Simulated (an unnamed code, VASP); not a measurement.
## Al3Rh2: VASP beside the unnamed code

```
Al Rh
1.0
     4.13417    0.00000    0.00000
    -2.06708    3.58029    0.00000
     0.00000    0.00000    5.27296
Al Rh
3 2
Direct
  0.00000 0.00000 0.73938
  0.00000 0.00000 0.26062
  0.66667 0.33333 0.00000
  0.66667 0.33333 0.50000
  0.33333 0.66667 0.00000
```

Change from the starting cell: species swapped into the Fe3Ge2 type (P-6m2, No. 187).

Alike in both runs: task relaxation of cell and atoms; functional PBE; k mesh 12 × 12 × 8; occupations gaussian, width 0.1 eV; no spin polarisation.

|  | VASP | unnamed code |
| --- | --- | --- |
| version | VASP 6.6.1 | unnamed code |
| potentials or method | VASP PAW PBE potentials, release 64 (Al, Rh_pv) | scalar-relativistic, plane waves, PAW |
| plane-wave cutoff (eV) | 600 | 420 |
| valence electrons in the cell | 39 | 43 |

|  | VASP | unnamed code | unnamed code less VASP |
| --- | --- | --- | --- |
| gap on the k mesh at the Fermi level, each at its own relaxed structure (eV) | none | none | - |
| relaxed volume (Å³/atom) | 15.62 | 15.62 | +0.003 |
| relaxed length of the cell vector where the two differ most in proportion (Å) | 5.261 | 5.262 | +0.0014 |

A gap of «none» marks a metal or a gap that the smearing closes. VASP's potentials hold 39 valence electrons a cell and the unnamed code's 43, so a difference there can come from the potentials and not from the codes.

How long it took:

|  | VASP | unnamed code |
| --- | --- | --- |
| wall time | not given | 100 s |
| run on | 1 core | 1 thread |
| processor | Intel Xeon 6975P-C (Granite Rapids) | AMD EPYC 7R43 (Zen 3) |
| launch command | `mpirun -np 1 vasp_std > vasp.out` | `dft run input.yaml --threads 1 --pin off --max-ram 2560MiB --backend cpu --events-out ev --progress --plain --runs-dir out` |

Each run was timed once on a shared host, so it is rough. The unnamed code's time covers its whole relaxation, of 4 steps. The unnamed code was a development build. These times show the scale of the cost.
